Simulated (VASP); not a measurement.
Wanted: the native input for a VASP 6.6.1 run.

| Property | Result |
| --- | --- |
| Task | single point |
| Functional | PBE |
| Dispersion | D3(BJ) |
| Potentials or basis | VASP PAW PBE potentials, release 64 (Hf_pv, O) |
| Cutoff | 520 eV |
| k mesh | 9 × 9 × 1 |
| Occupations | gaussian, width 0.02 eV |
| Spin | no spin polarisation |
| Dipole correction | yes |
| Further INCAR settings | ALGO = Normal; EDIFF = 1e-06; NBANDS = 18; NELMDL = -8 |

The structure of HfO2 lies in POSCAR:

```
HfO2
1.0
    3.3290000000      0.0000000000      0.0000000000
   -1.6645000000      2.8829985692      0.0000000000
    0.0000000000      0.0000000000     32.0000000000
Hf O
1 2
Direct
    0.0000000000      0.0000000000      0.5000000000
    0.3333333333      0.6666666667      0.5325312500
    0.6666666667      0.3333333333      0.4674687500
```

The input as run:

INCAR

```
SYSTEM = HfO2
PREC = Accurate
ENCUT = 520
EDIFF = 1E-6
ISMEAR = 0
SIGMA = 0.02
LREAL = .FALSE.
LASPH = .TRUE.
NELM = 120
ALGO = Normal
ISIF = 2
LWAVE = .FALSE.
LCHARG = .TRUE.
LDIPOL = .TRUE.
IDIPOL = 3
DIPOL = 0.5 0.5 0.500
GGA = PE
IVDW = 12
LELF = .TRUE.
LVHAR = .TRUE.
LVACPOTAV = .TRUE.
NBANDS = 18
GGA_COMPAT = .FALSE.
NELMDL = -8
```

KPOINTS

```
regular mesh
0
G
  9 9 1
  0 0 0
```

Potentials or basis: VASP PAW PBE potentials, release 64 (Hf_pv, O).

The run is started by

```bash
$ cat potpaw_PBE.64/Hf_pv/POTCAR potpaw_PBE.64/O/POTCAR > POTCAR
$ mpirun -np 1 vasp_std > vasp.out
```

Results of the run:

```yaml
Largest_force: 1.769 eV/Å
Band_gap_on_the_k_mesh: 4.33 eV (least direct gap 4.53 eV)
Dispersion_energy_per_atom: -0.100 eV
Ionisation_potential_of_the_upper_face: 8.08 eV
```

Caveat: spin-orbit coupling is left out, which moves the levels of the heavy elements.

It took 2.4 min on 1 thread of Intel(R) Xeon(R) Processor (Emerald Rapids), on a shared host, peak memory 0.48 GiB.
